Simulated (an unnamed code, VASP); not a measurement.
## CaO in VASP and in the unnamed code

INCAR

```
PREC = Accurate
ENCUT = 600
EDIFF = 1E-6
ISMEAR = 0
SIGMA = 0.1
LREAL = False
LASPH = True
NELM = 80
ALGO = Normal
ISIF = 3
LWAVE = False
LCHARG = False
GGA = PE
IBRION = 2
NSW = 80
EDIFFG = -0.025
```

Contents of KPOINTS:

```
Automatic mesh
0
Gamma
  4 2 4
```

The input POSCAR:

```
CaO
1.0
    1.6504786959     -2.9163662283     -0.0146200838
   -5.1050873687     -3.0050768368     -0.0804661356
   -0.0316620949      1.8965975774     -5.8353724330
Ca O
4 4
Direct
    0.0751415367      0.7074844837      0.2241487614
    0.6406164757      0.2156844369      0.2527665053
    0.3957835381      0.7789127778      0.7537716605
    0.8632219741      0.2974502135      0.7577530815
    0.4884598373      0.5003214018      0.0063908504
    0.0096736526      0.0007827524      0.0067606810
    0.7769225324      0.9162117202      0.4981579139
    0.2501804430      0.4164855438      0.5002505261
```

Input for the unnamed code:

```yaml
crystal:
  lattice:
    - [1.6504786959, -2.9163662283, -0.0146200838]
    - [-5.1050873687, -3.0050768368, -0.0804661356]
    - [-0.0316620949, 1.8965975774, -5.835372433]
  atoms:
    - { symbol: Ca, position: [0.0751415367, 0.7074844837, 0.2241487614] }
    - { symbol: Ca, position: [0.6406164757, 0.2156844369, 0.2527665053] }
    - { symbol: Ca, position: [0.3957835381, 0.7789127778, 0.7537716605] }
    - { symbol: Ca, position: [0.8632219741, 0.2974502135, 0.7577530815] }
    - { symbol: O, position: [0.4884598373, 0.5003214018, 0.0063908504] }
    - { symbol: O, position: [0.0096736526, 0.0007827524, 0.006760681] }
    - { symbol: O, position: [0.7769225324, 0.9162117202, 0.4981579139] }
    - { symbol: O, position: [0.250180443, 0.4164855438, 0.5002505261] }
basis:
  ecutwfc: 420
kpoints:
  mp_grid: { grid: [4, 2, 4] }
hamiltonian:
  xc: pbe
scf:
  occupations: { method: gaussian, width: 0.1 }
  lower_state_search: "off"
output:
  forces: true
  stress: true
  eigenvalues: true
relax:
  adjacent_minimum: "off"
  f_tol: 0.025
  max_steps: 60
  cell: { stress_tol: 0.25 }
```

Change from the starting cell: cell x2, atoms moved at random (sigma 0.05 Å) and cell strained at random (1.5 %), then relaxed without symmetry.

Alike in both runs: task relaxation of cell and atoms; functional PBE; k mesh 4 × 2 × 4; occupations gaussian, width 0.1 eV; no spin polarisation.

```csv
,VASP,unnamed code
version,VASP 6.6.1,unnamed code
potentials or method,"VASP PAW PBE potentials, release 64 (Ca_sv, O)","scalar-relativistic, plane waves, PAW"
plane-wave cutoff (eV),600,420
valence electrons in the cell,64,64
```

|  | VASP | unnamed code | unnamed code less VASP |
| --- | --- | --- | --- |
| gap on the k mesh at the Fermi level, each at its own relaxed structure (eV) | 3.69 | 3.70 | +0.012 |
| relaxed volume (Å³/atom) | 14.21 | 14.17 | -0.043 |
| relaxed length of the cell vector where the two differ most in proportion (Å) | 6.144 | 6.134 | -0.0104 |

The k mesh is coarse, so the values compare programs but aren't converged.

Run times:

|  | VASP | unnamed code |
| --- | --- | --- |
| wall time | not given | 39 s |
| run on | 1 core | 1 thread |
| processor | AMD EPYC 7R13 (Zen 3) | Arm Neoverse V2 |
| launch command | `mpirun -np 1 vasp_std > vasp.out` | `dft run input.yaml --threads 1 --pin off --max-ram 2560MiB --backend cpu --events-out ev --progress --plain --runs-dir out` |

Each time is that of a single run on a host shared with other jobs, which can slow it. The unnamed code's time covers its whole relaxation, of 5 steps. The unnamed code was a development build. These times show the scale of the cost.
